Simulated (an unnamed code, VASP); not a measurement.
InP: VASP beside the unnamed code

Contents of POSCAR:

```
InP
1.0
    0.0000000000      2.9879753761      2.9879753761
    2.9879753761      0.0000000000      2.9879753761
    2.9879753761      2.9879753761      0.0000000000
In P
1 1
Direct
    0.0000000000      0.0000000000      0.0000000000
    0.7500000000      0.7500000000      0.7500000000
```

File INCAR.step1:

```
PREC = Accurate ; ENCUT = 520
EDIFF = 1E-5 ; ISMEAR = -1
SIGMA = 0.05 ; LREAL = False
LASPH = True ; NELM = 80
ALGO = Normal ; ISIF = 2
LWAVE = True ; GGA = PE
NBANDS = 16
```

INCAR.step2

```
PREC = Accurate ; ENCUT = 520
EDIFF = 1E-7 ; ISMEAR = -1
SIGMA = 0.05 ; LREAL = False
LASPH = True ; NELM = 80
ALGO = Normal ; ISIF = 2
LWAVE = False ; LCHARG = True
GGA = PE ; LHFCALC = True
AEXX = 0.25 ; PRECFOCK = Normal
LELF = True ; LVHAR = True
ISTART = 1 ; NBANDS = 16
```

Contents of KPOINTS:

```
Automatic mesh
0
Gamma
  4 4 4
```

input.yaml

```yaml
crystal:
  lattice:
    - [0.0, 2.9879753761, 2.9879753761]
    - [2.9879753761, 0.0, 2.9879753761]
    - [2.9879753761, 2.9879753761, 0.0]
  atoms:
    - { symbol: In, position: [0.0, 0.0, 0.0] }
    - { symbol: P, position: [0.75, 0.75, 0.75] }
hamiltonian:
  xc: pbe0
  pseudopotentials: { kind: paw }
kpoints:
  mp_grid: { grid: [4, 4, 4] }
scf:
  occupations: { method: fermi_dirac, width: 0.05 }
output:
  forces: true
  stress: true
  eigenvalues: true
  write_density: true
  write_potential: true
  elf: true
  volumetric_format: npy
```

Alike in both runs: task single point; functional PBE0; k mesh 4 × 4 × 4; occupations fermi-dirac, width 0.05 eV; no spin polarisation.

|  | VASP | unnamed code |
| --- | --- | --- |
| version | VASP 6.6.1 | unnamed code |
| potentials or method | VASP PAW PBE potentials, release 64 (In_d, P) | unnamed-code PAW |
| plane-wave cutoff (eV) | 520 | 420 |
| valence electrons in the cell | 18 | 18 |

|  | VASP | unnamed code | unnamed code less VASP |
| --- | --- | --- | --- |
| gap on the k mesh at the Fermi level (eV) | 1.88 | 1.83 | -0.048 |
| least direct gap on the mesh (eV) | 1.88 | 1.83 | -0.048 |
| pressure (GPa) | -2.7 | -2.5 | +0.19 |

With one functional, cell and mesh, what is left measures potentials, basis and numerics.

The k mesh is coarse, so the values compare programs but aren't converged.

Run times:

- unnamed code: 11 s of wall time on 2 threads of an Intel Xeon Platinum 8375C (Ice Lake), started by `dft run input.yaml --threads 2 --pin off --max-ram 5632MiB --backend cpu --events-out ev --progress --plain --runs-dir out`.

Each time is that of a single run on a shared host, so it is rough. A run may also have computed things that aren't shown. The unnamed code was a development build.
